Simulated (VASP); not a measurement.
Co: single point with LDA

The system is Co.

```
Co
1.0
     3.86678    0.00000    0.00000
    -1.93339    3.34873    0.00000
     0.00000    0.00000    2.36723
Co
3
Direct
  0.00000 0.00000 0.00000
  0.33333 0.66667 0.50000
  0.66667 0.33333 0.50000
```

This cell differs from its parent crystal: volume scaled by 1.04.

```yaml
Program: VASP 6.6.1
Task: single point
Functional: LDA
Potentials_or_basis: VASP PAW LDA potentials, release 64 (Co)
Cutoff: 600 eV
k_mesh: 11 × 11 × 15
Occupations: fermi-dirac, width 0.1 eV
Spin: no spin polarisation
```

The pressure is -11.1 GPa.

Stress tensor (GPa, compression positive):
```
-11.50   0.00   0.00
  0.00 -11.50   0.00
  0.00   0.00 -10.40
```

Levels at points of the mesh, in eV from the Fermi level:
```csv
k point,band 10,band 11,band 12,band 13,band 14,band 15,band 16,band 17,band 18,band 19
"(0.00, 0.00, 0.00)",-1.62,-1.01,-1.01,-0.98,-0.98,0.47,0.47,7.22,7.22,7.25
```

It took 56 s on 1 thread of Intel Xeon 6975P-C, on a shared host, peak memory 0.19 GiB.

Caveat: the run has no spin polarisation. Spin polarisation is off, so any magnetic state and its effect on volume and gap are missing.
